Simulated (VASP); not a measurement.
# TiSe2 (P-3m1) in VASP: relaxation of shape and atoms at fixed volume with r2SCAN

Aim: the relaxation of shape and atoms at fixed volume of TiSe2 with r2SCAN.

Everything below comes from runs of VASP 6.6.1. Logs are shortened: lines on timing, memory, paths and dates and some standing lists are left out, and cuts for length are marked.

### 1 The cell of the first run

The structure is trigonal, space group P-3m1 (No. 164). The conventional cell has a = 3.605 Å, b = 3.605 Å, c = 6.532 Å, α = 90.00°, β = 90.00°, γ = 120.00°. Within 3.4 Å of Ti (site symmetry -3m) lie 6 Se at 2.58 Å. Se (site symmetry 3m) has 3 Ti at 2.58 Å within 3.4 Å.

### 2 Relaxation of shape and atoms at fixed volume, r2SCAN (24.50 Å³/atom)

Contents of POSCAR:

```
TiSe2
1.0
    3.6045414157      0.0000000000      0.0000000000
   -1.8022707078      3.1216244349      0.0000000000
    0.0000000000      0.0000000000      6.5316420763
Ti Se
1 2
Direct
    0.0000000000      0.0000000000      0.0000000000
    0.3333333333      0.6666666667      0.2343776073
    0.6666666667      0.3333333333      0.7656223927
```

Contents of INCAR.step1:

```
SYSTEM = TiSe2
ALGO     = Normal         ! electronic algorithm
EDIFF    = 1E-5           ! SCF threshold, eV
EDIFFG   = -0.005         ! ionic threshold
ENCUT    = 550            ! plane-wave cutoff, eV
GGA      = PE             ! functional
GGA_COMPAT= .False.      
IBRION   = 2              ! ionic algorithm
ISIF     = 3              ! what is computed and relaxed
ISMEAR   = 0              ! smearing method
KPAR     = 4            
LASPH    = .True.         ! aspherical terms in the spheres
LCHARG   = .False.        ! write CHGCAR
LREAL    = .False.        ! projectors in reciprocal space
LWAVE    = .True.         ! write WAVECAR
NELM     = 120            ! most SCF steps
NELMIN   = 4            
NSW      = 100            ! ionic steps
PREC     = Accurate       ! precision mode
SIGMA    = 0.1            ! smearing width, eV
```

Contents of INCAR.step2:

```
SYSTEM = TiSe2
ALGO     = Normal         ! electronic algorithm
EDIFF    = 1E-7           ! SCF threshold, eV
EDIFFG   = -0.01          ! ionic threshold
ENCUT    = 550            ! plane-wave cutoff, eV
GGA_COMPAT= .False.      
IBRION   = 2              ! ionic algorithm
ISIF     = 4              ! what is computed and relaxed
ISMEAR   = 0              ! smearing method
ISTART   = 1            
KPAR     = 4            
LASPH    = .True.         ! aspherical terms in the spheres
LCHARG   = .False.        ! write CHGCAR
LMIXTAU  = .True.       
LREAL    = .False.        ! projectors in reciprocal space
LWAVE    = .False.        ! write WAVECAR
METAGGA  = R2SCAN         ! meta-GGA
NELM     = 120            ! most SCF steps
NELMIN   = 4            
NSW      = 50             ! ionic steps
PREC     = Accurate       ! precision mode
SIGMA    = 0.1            ! smearing width, eV
```

Contents of KPOINTS:

```
k-points
0
Gamma
  15 15 8
  0 0 0
```

Potentials or basis: VASP PAW PBE potentials, release 64 (Ti_sv, Se).

On the command line:

```sh
$ cat potpaw_PBE.64/Ti_sv/POTCAR potpaw_PBE.64/Se/POTCAR > POTCAR
$ cp INCAR.step1 INCAR
$ mpirun -np 4 vasp_std > vasp.out
$ cp INCAR.step2 INCAR
$ mpirun -np 4 vasp_std > vasp.out
```

OUTCAR:

```text
SYSTEM = TiSe2
   EDIFF = 1E-7
   EDIFFG = -0.01
   ENCUT = 550
   IBRION = 2
   ISIF = 4
   ISMEAR = 0
   ISTART = 1
   LASPH = .True.
   LREAL = .False.
   METAGGA = R2SCAN
   NELM = 120
   NELMIN = 4
   NSW = 50
   PREC = Accurate

 ion  position               nearest neighbor table
   1  0.000  0.000  0.000-   2 2.58   3 2.58   2 2.58   3 2.58   3 2.58   2 2.58
   2  0.333  0.667  0.234-   1 2.58   1 2.58   1 2.58
   3  0.667  0.333  0.766-   1 2.58   1 2.58   1 2.58

  LATTYP: Found a hexagonal cell.
 ALAT       =     3.6045414157
 C/A-ratio  =     1.8120591007

  Lattice vectors:

 A1 = (   3.6045414157,   0.0000000000,   0.0000000000)
 A2 = (  -1.8022707078,   3.1216244349,   0.0000000000)
 A3 = (   0.0000000000,   0.0000000000,   6.5316420763)

Analysis of symmetry for initial positions (statically):
=====================================================================
 Subroutine PRICEL returns:
 Original cell was already a primitive cell.

 Routine SETGRP: Setting up the symmetry group for a
 hexagonal supercell.

 Subroutine GETGRP returns: Found 12 space group operations
 (whereof 12 operations were pure point group operations)
 out of a pool of 24 trial point group operations.

The static configuration has the point symmetry D_3d.

Analysis of symmetry for dynamics (positions and initial velocities):
=====================================================================
 Subroutine PRICEL returns:
 Original cell was already a primitive cell.

 Routine SETGRP: Setting up the symmetry group for a
 hexagonal supercell.

 Subroutine GETGRP returns: Found 12 space group operations
 (whereof 12 operations were pure point group operations)
 out of a pool of 24 trial point group operations.

The dynamic configuration has the point symmetry D_3d.

 Subroutine INISYM returns: Found 12 space group operations
 (whereof 12 operations are pure point group operations),
 and found     1 'primitive' translations

----------------------------------------------------------------------------------------

                                     Primitive cell

  volume of cell :      73.4942

  direct lattice vectors                    reciprocal lattice vectors
     3.604541416  0.000000000  0.000000000     0.277427801  0.160173016  0.000000000
    -1.802270708  3.121624435  0.000000000     0.000000000  0.320346032  0.000000000
     0.000000000  0.000000000  6.531642076     0.000000000  0.000000000  0.153100857

  length of vectors
     3.604541416  3.604541416  6.531642076     0.320346032  0.320346032  0.153100857

  position of ions in fractional coordinates (direct lattice)
     0.000000000  0.000000000  0.000000000
     0.333333333  0.666666667  0.234377607
     0.666666667  0.333333333  0.765622393

  ion indices of the primitive-cell ions
   primitive index   ion index
                 1           1
                 2           2
                 3           3

----------------------------------------------------------------------------------------

 KPOINTS: k-points

Automatic generation of k-mesh.
 Grid dimensions read from file:
 generate k-points for:   15   15    8

 Generating k-lattice:

  Cartesian coordinates                     Fractional coordinates (reciprocal lattice)
     0.018495187  0.010678201  0.000000000     0.066666667 -0.000000000  0.000000000
     0.000000000  0.021356402  0.000000000     0.000000000  0.066666667  0.000000000
     0.000000000  0.000000000  0.019137607     0.000000000  0.000000000  0.125000000

  Length of vectors
     0.021356402  0.021356402  0.019137607

  Shift w.r.t. Gamma in fractional coordinates (k-lattice)
     0.000000000  0.000000000  0.000000000

 Subroutine IBZKPT returns following result:
 ===========================================

 Found    192 irreducible k-points:

 Following reciprocal coordinates:
            Coordinates               Weight
  0.000000  0.000000  0.000000      1.000000
  0.066667  0.000000  0.000000      6.000000
  0.133333  0.000000  0.000000      6.000000
  0.200000 -0.000000  0.000000      6.000000
  0.266667  0.000000  0.000000      6.000000
  0.333333 -0.000000  0.000000      6.000000
[... 16 lines left out ...]
  0.333333  0.200000  0.000000     12.000000
  0.400000  0.200000  0.000000      6.000000
 [... further k-points ...]
   k-points           NKPTS =    192   k-points in BZ     NKDIM =    192   number of bands    NBANDS=     16
   number of dos      NEDOS =    301   number of ions     NIONS =      3
   total plane-waves  NPLWV =  39200
   dimension x,y,z NGX =    28 NGY =   28 NGZ =   50
   dimension x,y,z NGXF=    56 NGYF=   56 NGZF=  100
   ions per type =               1   2
   NGX,Y,Z   is equivalent  to a cutoff of  12.91, 12.91, 12.73 a.u.
   NGXF,Y,Z  is equivalent  to a cutoff of  25.83, 25.83, 25.45 a.u.
 SYSTEM =  TiSe2
   PREC   = accura    normal or accurate (medium, high low for compatibility)
   ISTART =      1    job   : 0-new  1-cont  2-samecut
   ICHARG =      0    charge: 1-file 2-atom 10-const
   ISPIN  =      1    spin polarized calculation?
   LNONCOLLINEAR =      F non collinear calculations
   LSORBIT =      F    spin-orbit coupling
   LASPH  =      T    aspherical Exc in radial PAW
   ENCUT  =  550.0 eV  40.42 Ry    6.36 a.u.   6.89  6.89 12.49*2*pi/ulx,y,z
   NELM   =    120;   NELMIN=  4; NELMDL=  0     # of ELM steps
   EDIFF  = 0.1E-06   stopping-criterion for ELM
   LREAL  =      F    real-space projection
   EDIFFG = -.1E-01   stopping-criterion for IOM
   NSW    =     50    number of steps for IOM
   IBRION =      2    ionic relax: 0-MD 1-quasi-New 2-CG
   NFREE  =      1    steps in history (QN), initial steepest desc. (CG)
   ISIF   =      4    stress and relaxation
   ISYM   =      2    0-nonsym 1-usesym 2-fastsym
   POTIM  = 0.5000    time-step for ionic-motion
   TEBEG  =    0.0;   TEEND  =   0.0 temperature during run
   PSTRESS=    0.0 pullay stress
   NELECT =      24.0000    total number of electrons
   NUPDOWN=      -1.0000    fix difference up-down
   EMIN   =  10.00;   EMAX   =-10.00  energy-range for DOS
   EFERMI =   0.00;   METHOD = LEGACY
   ISMEAR =     0;   SIGMA  =   0.10  broadening in eV -4-tet -1-fermi 0-gaus
   EFERMI_NEDOS =   21; number of points for ismear=-14 and -15
   IALGO  =     38    algorithm
   IMIX   =      4    mixing-type and parameters
     AMIX     =   0.40;   BMIX     =  1.00
     AMIX_MAG =   1.60;   BMIX_MAG =  1.00
  volume/ion in A,a.u.               =      24.50       165.32
  Fermi-wavevector in a.u.,A,eV,Ry     =   1.127356  2.130393 17.292059  1.270930
  Thomas-Fermi vector in A             =   2.264041
   LORBIT       =      0    0 simple, 1 ext, 2 COOP (PROOUT), +10 PAW based schemes
   METAGGA = R2SCAN    functional components
   LHFCALC =     F    Hartree Fock is set to
   AEXX    =    0.0000 exact exchange contribution
   IVDW    =     0    specifies the selected vdW correction
   LEPSILON=     F    determine dielectric tensor
   LRPA    =     F    only Hartree local field effects (RPA)
 conjugate gradient relaxation of ions
 non-spin polarized calculation
 Gauss-broadening in eV      SIGMA  =   0.10
  energy-cutoff  :      550.00
  volume of cell :       73.49
 maximum number of plane-waves:      2176
   NGX = 13   NGY = 13   NGZ = 25

--------------------------------------- Ionic step        1  -------------------------------------------

 number of electron      23.9999996 magnetization

 Free energy of the ion-electron system (eV)
  ---------------------------------------------------
  ext. energy  EPLUGINS =         0.00000000
  ---------------------------------------------------
  free energy    TOTEN  =       -45.47469226 eV

  energy without entropy =      -45.47300291  energy(sigma->0) =      -45.47384759

------------------------ aborting loop because EDIFF is reached ----------------------------------------

  FORCE on cell =-STRESS in cart. coord.  units (eV):
  Direction    XX          YY          ZZ          XY          YZ          ZX
  --------------------------------------------------------------------------------------
  -------------------------------------------------------------------------------------
  Total       -1.1132245     -1.1132245     -1.0888968     -0.0000000      0.0000000      0.0000000
  in kB      -24.2683516    -24.2683516    -23.7380081     -0.0000000      0.0000000      0.0000000
  external PRESSURE =     -24.0915704 kB  Pullay stress =       0.0000000 kB
[... 133 lines left out ...]
  energy  without entropy=      -45.4829018425  energy(sigma->0) =      -45.48374257

--------------------------------------- Ionic step        5  -------------------------------------------

 number of electron      23.9999994 magnetization

 Free energy of the ion-electron system (eV)
  ---------------------------------------------------
  ext. energy  EPLUGINS =         0.00000000
  ---------------------------------------------------
  free energy    TOTEN  =       -45.48581724 eV

  energy without entropy =      -45.48415619  energy(sigma->0) =      -45.48498671

 E-fermi :   3.5282     XC(G=0):  -9.7342

 val. band max:        3.5215472693   @ k =   0.4667   0.0000   0.5000
 cond. band min:       3.5317869956   @ k =   0.0000   0.4667   0.3750
 fundamental gap:      0.0102397262
 Fermi energy:         3.5281978080

 k-point     1 :       0.0000    0.0000    0.0000
  band No.  band energies     occupation
      1     -56.7798      2.00000
      2     -31.9494      2.00000
      3     -31.9371      2.00000
      4     -31.9371      2.00000
      5     -10.8194      2.00000
      6      -9.6575      2.00000
[... 8 lines left out ...]
     15       4.3210      0.00000
     16       6.9286      0.00000
[... 420 lines left out ...]
  band No.  band energies     occupation
      1     -56.7728      2.00000
      2     -32.0068      2.00000
      3     -31.9725      2.00000
      4     -31.9304      2.00000
      5      -9.2682      2.00000
      6      -9.2606      2.00000
[... 8 lines left out ...]
     15       5.0979      0.00000
     16       6.1117      0.00000

 [... further k-points ...]

------------------------ aborting loop because EDIFF is reached ----------------------------------------

  FORCE on cell =-STRESS in cart. coord.  units (eV):
  Direction    XX          YY          ZZ          XY          YZ          ZX
  --------------------------------------------------------------------------------------
  -------------------------------------------------------------------------------------
  Total       -0.2874263     -0.2874263     -0.2994596     -0.0000000      0.0000000      0.0000000
  in kB       -6.2659082     -6.2659082     -6.5282341     -0.0000000      0.0000000      0.0000000
  external PRESSURE =      -6.3533502 kB  Pullay stress =       0.0000000 kB
[... 18 lines left out ...]
  FREE ENERGIE OF THE ION-ELECTRON SYSTEM (eV)
  ---------------------------------------------------
  free  energy   TOTEN  =       -45.4858172364 eV

  energy  without entropy=      -45.4841561889  energy(sigma->0) =      -45.48498671

 reached required accuracy - stopping structural energy minimisation
```

It took 68 min on 4 MPI ranks of Oxide Virtual Turin-like, shared host; peak memory 0.39 GiB.

Results:

```
Free energy                  : -45.4858 eV
Energy gained by relaxing    : 3.7 meV/atom
Ionic steps                  : 5
Pressure after relaxing      : -0.6 GPa
Largest force after relaxing : 0.004 eV/Å
Band gap on the k mesh       : zero (bands 12 and 13 overlap by 0.19 eV)
```

Forces in eV/Å, atoms in the order of the input:
```
Ti   0.000  0.000  0.000
Se   0.000  0.000 -0.004
Se   0.000  0.000  0.004
```

Step by step:
```tsv
step	energy change (eV)	largest force (eV/Å)	pressure (GPa)	volume (Å³)
1	0.0000	0.2835	-2.41	73.49
2	-0.0058	0.1394	-1.80	73.49
3	-0.0078	0.0013	-1.21	73.49
4	-0.0099	0.0016	-0.99	73.49
5	-0.0111	0.0041	-0.64	73.49
```

Final structure:
```
CELL_PARAMETERS angstrom
3.57686 0.00000 0.00000
-1.78843 3.09766 0.00000
0.00000 0.00000 6.63311
ATOMIC_POSITIONS crystal
Ti 0.00000 0.00000 0.00000
Se 0.33333 0.66667 0.22861
Se 0.66667 0.33333 0.77139
```

Caveat: the PAW data sets were made with another functional, which shifts forces and pressure a little.
